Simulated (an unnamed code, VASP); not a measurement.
**One calculation of SiSnO4, two programs**

```xyz
6
Lattice="3.1251 -3.2109 0.0000 3.1251 3.2109 0.0000 0.0000 0.0000 2.9446" Properties=species:S:1:pos:R:3 pbc="T T T"
Si    3.1251    0.0000    1.4723
Sn    0.0000    0.0000    0.0000
O     1.3718    0.0000    1.4723
O     4.8784    0.0000    1.4723
O     3.1251   -1.1403    0.0000
O     3.1251    1.1403    0.0000
```

Alike in both runs: task single point; functional HSE06; k mesh 4 × 4 × 6; no spin polarisation.

|  | VASP | unnamed code |
| --- | --- | --- |
| version | VASP 6.6.1 | unnamed code |
| potentials or method | VASP PAW PBE potentials, release 64 (Si, Sn_d, O) | plane waves, PAW |
| plane-wave cutoff (eV) | 520 | 420 |
| occupations | gaussian, width 0.01 eV | fixed |
| valence electrons in the cell | 42 | 42 |

VASP gave:

```
gap on the k mesh at the Fermi level (eV)                     : 4.14
pressure (GPa)                                                : -1.2
traceless stress, the component that is largest in VASP (GPa) : 0.43
rms of the force components (eV/Å)                            : 0.027
```

Q: Estimate the unnamed code's values.

A: gap on the k mesh at the Fermi level (eV): 4.15; pressure (GPa): -1.7; traceless stress, the component that is largest in VASP (GPa): 0.49; rms of the force components (eV/Å): 0.039.

Atom by atom the forces differ by 0.024 eV/Å (rms over components). The unnamed code's warnings: stress exchange threshold loose, stress scf threshold loose.

Run times:

|  | VASP | unnamed code |
| --- | --- | --- |
| wall time | not given | 107 s |
| run on | 4 cores (one MPI rank each) | 2 threads |
| processor | Intel Xeon 6975P-C (Granite Rapids) | AMD EPYC 7R13 (Zen 3) |
| GPUs | none | 1 NVIDIA H100 GPU |
| launch command | `mpirun -np 4 vasp_std > vasp.out` | not recorded |

Each time is that of a single run on a shared host, so it is rough. A time includes anything else that the run computed. The unnamed code was a development build. These times show the scale of the cost.
